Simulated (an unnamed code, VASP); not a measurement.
**SnO2 in VASP and in the unnamed code**

File INCAR:

```
SYSTEM = SnO2
ALGO = Normal
EDIFF = 1E-7
ENCUT = 520
GGA = PE
ISIF = 2
ISMEAR = 0
IVDW = 12
LASPH = .True.
LCHARG = .False.
LREAL = .False.
LWAVE = .False.
NBANDS = 35
NELM = 60
PREC = Accurate
SIGMA = 0.05
```

Contents of KPOINTS:

```
k-points
0
Gamma
  12 12 4
  0 0 0
```

File POSCAR:

```
SnO2
1.0
    3.2112908149      0.0000000000      0.0000000000
   -1.6056454074      2.7810594246      0.0000000000
    0.0000000000      0.0000000000     10.3366770592
Sn O
2 4
Direct
   -0.0649822401      0.0000000000      0.5000000000
    0.0649822401      0.0000000000      0.0000000000
    0.6008675808      0.3333333333      0.4018520904
    0.7324657525      0.3333333333      0.0981479096
    0.2675342475      0.6666666667      0.5981479096
    0.3991324192      0.6666666667      0.9018520904
```

Input for the unnamed code:

```yaml
crystal:
  lattice:
    - [3.2112908149, 0.0, 0.0]
    - [-1.6056454074, 2.7810594246, 0.0]
    - [0.0, 0.0, 10.3366770592]
  atoms:
    - { symbol: Sn, position: [-0.0649822401, 0.0, 0.5] }
    - { symbol: Sn, position: [0.0649822401, 0.0, 0.0] }
    - { symbol: O, position: [0.6008675808, 0.3333333333, 0.4018520904] }
    - { symbol: O, position: [0.7324657525, 0.3333333333, 0.0981479096] }
    - { symbol: O, position: [0.2675342475, 0.6666666667, 0.5981479096] }
    - { symbol: O, position: [0.3991324192, 0.6666666667, 0.9018520904] }
basis:
  ecutwfc: 520.0
kpoints:
  mp_grid: { grid: [12, 12, 4] }
hamiltonian:
  xc: pbe
  pseudopotentials: { kind: paw, paw: { folder: soft_1 } }
  dispersion: d3bj
scf:
  occupations: { method: gaussian, width: 0.05 }
output:
  forces: true
  stress: true
  eigenvalues: true
  write_density: true
  write_potential: true
  elf: true
  volumetric_format: npy
```

Change from the starting cell: mode 1 frozen in at -0.211 Å, equal normal strain along x, y and z +0.0000.

Alike in both runs: task single point; functional PBE; dispersion D3(BJ); k mesh 12 × 12 × 4; occupations gaussian, width 0.05 eV; no spin polarisation.

```csv
,VASP,unnamed code
version,VASP 6.6.1,unnamed code
potentials or method,"VASP PAW PBE potentials, release 64 (Sn_d, O)","scalar-relativistic, plane waves, PAW"
plane-wave cutoff (eV),520,520
valence electrons in the cell,52,52
```

|  | VASP | unnamed code | unnamed code less VASP |
| --- | --- | --- | --- |
| gap on the k mesh at the Fermi level (eV) | 2.08 | 2.10 | +0.023 |
| least direct gap on the mesh (eV) | 2.44 | 2.46 | +0.015 |
| pressure (GPa) | 0.5 | 0.0 | -0.58 |
| traceless stress, the component that is largest in VASP (GPa) | -0.52 | -0.17 | +0.350 |
| rms of the force components (eV/Å) | 0.034 | 0.014 | -0.0201 |

Atom by atom the forces differ by 0.027 eV/Å (rms over components).

Run times:

- unnamed code: 58 s of wall time on 2 threads of an Arm Neoverse N1, started by `dft run input.yaml --threads 2 --pin off --max-ram 4096MiB --backend cpu --events-out ev --progress --plain --runs-dir out`.

Each run was timed once on a shared host, so it is rough. A run may also have computed things that aren't shown. The unnamed code was a development build.
